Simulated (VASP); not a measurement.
# BiB in VASP: single point with PBEsol

Aim: the single point of BiB with PBEsol.

Everything below comes from runs of VASP 6.6.1. Logs are shortened: lines on timing, memory, paths and dates and some standing lists are left out, and cuts for length are marked.

**1. The cell of the first run**

The cell holds a slab with vacuum, 4 atoms: a = 3.596 Å, b = 3.596 Å, c = 20.111 Å, α = 90.00°, β = 90.00°, γ = 120.00°.

**2. Single point, PBEsol**

POSCAR

```
BiB
1.0
    3.5963580771      0.0000000000      0.0000000000
   -1.7981790386      3.1145374559      0.0000000000
    0.0000000000      0.0000000000     20.1112000000
B Bi
2 2
Direct
    0.3333333333      0.6666666667      0.5392517228
    0.3333333333      0.6666666667      0.4607482772
    0.6666666667      0.3333333333      0.6022110768
    0.6666666667      0.3333333333      0.3977889232
```

INCAR.step1

```
SYSTEM = BiB
ALGO = Normal
DIPOL = 0.5 0.5 0.500
EDIFF = 1E-6
ENCUT = 520
GGA = PS
IDIPOL = 3
ISIF = 2
ISMEAR = -1
LASPH = .True.
LCHARG = .True.
LDIPOL = .True.
LREAL = .False.
LWAVE = .False.
NBANDS = 26
NELM = 100
PREC = Accurate
SIGMA = 0.05
```

KPOINTS.step1

```
k-points
0
Gamma
  12 12 1
  0 0 0
```

INCAR.step2

```
SYSTEM = BiB
ALGO = Normal
DIPOL = 0.5 0.5 0.500
EDIFF = 1E-6
ENCUT = 520
GGA = PS
ICHARG = 11
IDIPOL = 3
ISIF = 2
ISMEAR = -5
LASPH = .True.
LCHARG = .False.
LDIPOL = .True.
LORBIT = 11
LREAL = .False.
LWAVE = .False.
NEDOS = 2001
NELM = 100
PREC = Accurate
SIGMA = 0.05
```

KPOINTS.step2

```
k-points
0
Gamma
  18 18 1
  0 0 0
```

Potentials or basis: VASP PAW PBE potentials, release 64 (B, Bi_d).

Launch:

```sh
$ cat potpaw_PBE.64/B/POTCAR potpaw_PBE.64/Bi_d/POTCAR > POTCAR
$ cp INCAR.step1 INCAR
$ cp KPOINTS.step1 KPOINTS
$ mpirun -np 1 vasp_std > vasp.out
$ cp INCAR.step2 INCAR
$ cp KPOINTS.step2 KPOINTS
$ mpirun -np 1 vasp_std > vasp.out
```

OUTCAR:

```text
SYSTEM = BiB
   EDIFF = 1E-6
   ENCUT = 520
   GGA = PS
   ICHARG = 11
   ISIF = 2
   ISMEAR = -5
   LASPH = .True.
   LORBIT = 11
   LREAL = .False.
   NELM = 100
   PREC = Accurate

 ion  position               nearest neighbor table
   1  0.333  0.667  0.539-   2 1.58   3 2.43   3 2.43   3 2.43
   2  0.333  0.667  0.461-   1 1.58   4 2.43   4 2.43   4 2.43
   3  0.667  0.333  0.602-   1 2.43   1 2.43   1 2.43
   4  0.667  0.333  0.398-   2 2.43   2 2.43   2 2.43

  LATTYP: Found a hexagonal cell.
 ALAT       =     3.5963580771
 C/A-ratio  =     5.5921016675

  Lattice vectors:

 A1 = (   3.5963580771,   0.0000000000,   0.0000000000)
 A2 = (  -1.7981790386,   3.1145374559,   0.0000000000)
 A3 = (   0.0000000000,   0.0000000000,  20.1112000000)

Analysis of symmetry for initial positions (statically):
=====================================================================
 Subroutine PRICEL returns:
 Original cell was already a primitive cell.

 Routine SETGRP: Setting up the symmetry group for a
 hexagonal supercell.

 Subroutine GETGRP returns: Found 12 space group operations
 (whereof 12 operations were pure point group operations)
 out of a pool of 24 trial point group operations.

The static configuration has the point symmetry D_3h.

Analysis of symmetry for dynamics (positions and initial velocities):
=====================================================================
 Subroutine PRICEL returns:
 Original cell was already a primitive cell.

 Routine SETGRP: Setting up the symmetry group for a
 hexagonal supercell.

 Subroutine GETGRP returns: Found 12 space group operations
 (whereof 12 operations were pure point group operations)
 out of a pool of 24 trial point group operations.

The dynamic configuration has the point symmetry D_3h.

 Subroutine INISYM returns: Found 12 space group operations
 (whereof 12 operations are pure point group operations),
 and found     1 'primitive' translations

----------------------------------------------------------------------------------------

                                     Primitive cell

  volume of cell :     225.2654

  direct lattice vectors                    reciprocal lattice vectors
     3.596358077  0.000000000  0.000000000     0.278059075  0.160537482  0.000000000
    -1.798179039  3.114537456  0.000000000     0.000000000  0.321074964  0.000000000
     0.000000000  0.000000000 20.111200000     0.000000000  0.000000000  0.049723537
[... 104 lines left out ...]
   EFERMI =   0.00;   METHOD = LEGACY
   ISMEAR =    -5;   SIGMA  =   0.05  broadening in eV -4-tet -1-fermi 0-gaus
   EFERMI_NEDOS =   21; number of points for ismear=-14 and -15
   IALGO  =     38    algorithm
   IMIX   =      4    mixing-type and parameters
     AMIX     =   0.40;   BMIX     =  1.00
     AMIX_MAG =   1.60;   BMIX_MAG =  1.00
  volume/ion in A,a.u.               =      56.32       380.04
  Fermi-wavevector in a.u.,A,eV,Ry     =   0.888405  1.678841 10.738574  0.789263
  Thomas-Fermi vector in A             =   2.009830
   LORBIT       =     11    0 simple, 1 ext, 2 COOP (PROOUT), +10 PAW based schemes
   GGA     = PS    functional components
   LHFCALC =     F    Hartree Fock is set to
   AEXX    =    0.0000 exact exchange contribution
   IVDW    =     0    specifies the selected vdW correction
   LEPSILON=     F    determine dielectric tensor
   LRPA    =     F    only Hartree local field effects (RPA)
 non-spin polarized calculation
 Fermi weights with tetrahedron method with Bloechl corrections
  energy-cutoff  :      520.00
  volume of cell :      225.27
 maximum number of plane-waves:      6111
 NGX is ok and might be reduce to    28

 number of electron      35.9999998 magnetization

 dipolmoment           0.000000      0.000000     -0.000000 electrons x Angstroem

 Free energy of the ion-electron system (eV)
  ---------------------------------------------------
  ext. energy  EPLUGINS =         0.00000000
  ---------------------------------------------------
  free energy    TOTEN  =       -19.30875068 eV

  energy without entropy =      -19.30875068  energy(sigma->0) =      -19.30875068

 E-fermi :  -0.7924     XC(G=0):  -4.3915

 val. band max:       -0.7941966437   @ k =   0.2778   0.2222   0.0000
 cond. band min:      -0.7743998338   @ k =   0.1667   0.1667   0.0000
 fundamental gap:      0.0197968099
 Fermi energy:        -0.7924095384

 k-point     1 :       0.0000    0.0000    0.0000
  band No.  band energies     occupation
      1     -23.0574      2.00000
      2     -23.0574      2.00000
      3     -23.0562      2.00000
      4     -23.0562      2.00000
      5     -22.9821      2.00000
      6     -22.9689      2.00000
[... 589 lines left out ...]
     21       2.6516      0.00000
     22       3.3024      0.00000

 [... further k-points ...]

------------------------ aborting loop because EDIFF is reached ----------------------------------------

 vacuum level on the upper side and lower side of the slab       (xc-potential included)        -0.102        -0.102

  FORCE on cell =-STRESS in cart. coord.  units (eV):
  Direction    XX          YY          ZZ          XY          YZ          ZX
  --------------------------------------------------------------------------------------
  -------------------------------------------------------------------------------------
  Total       -0.0847428     -0.0847428      0.3269408      0.0000000      0.0000000     -0.0000000
  in kB       -0.6027249     -0.6027249      2.3253332      0.0000000      0.0000000     -0.0000000
  external PRESSURE =       0.3732945 kB  Pullay stress =       0.0000000 kB

 VOLUME and BASIS-vectors are now :
 -----------------------------------------------------------------------------
  energy-cutoff  :      520.00
  volume of cell :      225.27
      direct lattice vectors                 reciprocal lattice vectors
     3.596358077  0.000000000  0.000000000     0.278059075  0.160537482  0.000000000
    -1.798179039  3.114537456  0.000000000     0.000000000  0.321074964  0.000000000
     0.000000000  0.000000000 20.111200000     0.000000000  0.000000000  0.049723537

 POSITION                                       TOTAL-FORCE (eV/Angst)
 -----------------------------------------------------------------------------------
     -0.00000      2.07636     10.84500        -0.000000     -0.000000      0.076624
     -0.00000      2.07636      9.26620        -0.000000     -0.000000     -0.076624
      1.79818      1.03818     12.11119         0.000000     -0.000000      0.044271
      1.79818      1.03818      8.00001        -0.000000      0.000000     -0.044271
 -----------------------------------------------------------------------------------
    total drift:                               -0.006856      0.003958     -0.000000

  FREE ENERGIE OF THE ION-ELECTRON SYSTEM (eV)
  ---------------------------------------------------
  free  energy   TOTEN  =       -19.3087506768 eV

  energy  without entropy=      -19.3087506768  energy(sigma->0) =      -19.30875068

 vacuum level on the upper side and lower side of the slab         3.840         3.840

 total charge

# of ion       s       p       d       tot
------------------------------------------
    1        0.727   1.077   0.000   1.804
    2        0.727   1.077   0.000   1.804
    3        1.501   1.416   9.937  12.854
    4        1.501   1.416   9.937  12.854
--------------------------------------------------
tot          4.456   4.987  19.874  29.316
```

OUTCAR.step1:

```text
SYSTEM = BiB
   EDIFF = 1E-6
   ENCUT = 520
   GGA = PS
   ISIF = 2
   ISMEAR = -1
   LASPH = .True.
   LREAL = .False.
   NELM = 100
[... 775 lines left out ...]
      1.79818      1.03818     12.11119        -0.000000     -0.000000      0.013371
      1.79818      1.03818      8.00001        -0.000000      0.000000     -0.013371
 -----------------------------------------------------------------------------------
    total drift:                                0.000000     -0.000000      0.000000

  FREE ENERGIE OF THE ION-ELECTRON SYSTEM (eV)
  ---------------------------------------------------
  free  energy   TOTEN  =       -19.3043244466 eV

  energy  without entropy=      -19.2783245541  energy(sigma->0) =      -19.29132450

 vacuum level on the upper side and lower side of the slab         3.840         3.840
```

OSZICAR.step1:

```text
N       E                     dE             d eps       ncg     rms          rms(c)
DAV:   1     0.323919639264E+03    0.32392E+03   -0.17478E+04  1092   0.122E+03
DAV:   2     0.665828212605E+01   -0.31726E+03   -0.31019E+03  1144   0.327E+02
DAV:   3    -0.214897470284E+02   -0.28148E+02   -0.27845E+02  1300   0.126E+02
DAV:   4    -0.224305785621E+02   -0.94083E+00   -0.93994E+00  1354   0.255E+01
[... 12 lines left out ...]
DAV:  17    -0.193043042322E+02   -0.89969E-05   -0.73469E-07   918   0.383E-03    0.755E-04
DAV:  18    -0.193043116097E+02   -0.73774E-05   -0.63325E-07   884   0.228E-03    0.466E-04
DAV:  19    -0.193043207652E+02   -0.91556E-05   -0.34259E-07   766   0.165E-03    0.200E-04
DAV:  20    -0.193043240008E+02   -0.32355E-05   -0.13700E-07   788   0.109E-03    0.205E-04
DAV:  21    -0.193043244466E+02   -0.44585E-06   -0.16038E-08   802   0.670E-04
   1 F= -.19304324E+02 E0= -.19291325E+02  d E =-.259999E-01
```

It took 3.1 min on 1 thread of Intel Xeon Platinum 8559C (Emerald Rapids), shared host; peak memory 0.4 GiB.

What came out:

```
Valence electrons inside the program's atomic spheres : B 1.80; Bi 12.85
```

Levels at points of the mesh, in eV from the Fermi level:
```csv
k point,band 15,band 16,band 17,band 18,band 19,band 20,band 21,band 22
"(0.00, 0.00, 0.00)",-0.59,0.39,0.39,2.83,2.83,3.59,3.60,4.39
"(0.50, 0.00, 0.00)",-3.87,-1.85,-1.37,-0.11,0.38,2.70,3.01,3.59
```

Caveat: the PAW data sets were made with another functional, which shifts forces and pressure a little; spin-orbit coupling is left out, which moves the levels of the heavy elements; tetrahedron occupations give inexact forces and stress in metals.
